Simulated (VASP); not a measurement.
CaH20Cl2O10, 33 atoms in the cell. The cell holds a disordered packing, 33 atoms: a = 7.807 Å, b = 7.807 Å, c = 7.807 Å, α = 90.00°, β = 90.00°, γ = 90.00°. 

| Property | Result |
| --- | --- |
| Program | VASP 6.6.1 |
| Task | single point |
| Functional | LDA |
| Potentials or basis | VASP PAW LDA potentials, release 64 (O, H, Ca_sv, Cl) |
| Cutoff | 520 eV |
| k mesh | 1 × 1 × 1 |
| Occupations | fermi-dirac, width 0.02 eV |
| Spin | no spin polarisation |
| Dipole correction | no |
| Further INCAR settings | LREAL = Auto; ALGO = Normal; EDIFF = 1e-06; NBANDS = 74 |

Potentials or basis: VASP PAW LDA potentials, release 64 (O, H, Ca_sv, Cl).

Launch:

```sh
$ cat potpaw_LDA.64/O/POTCAR potpaw_LDA.64/H/POTCAR potpaw_LDA.64/Ca_sv/POTCAR potpaw_LDA.64/Cl/POTCAR > POTCAR
$ mpirun -np 1 vasp_gam > vasp.out
```

Hardware: 1 thread of Intel Xeon 8481C, on a shared host.

Problem. Estimate the wall time of this run.

Solution. It took 59 s on 1 thread of Intel Xeon 8481C (shared host), peak memory 0.38 GiB. Counts: scf iterations 18, k points 1.
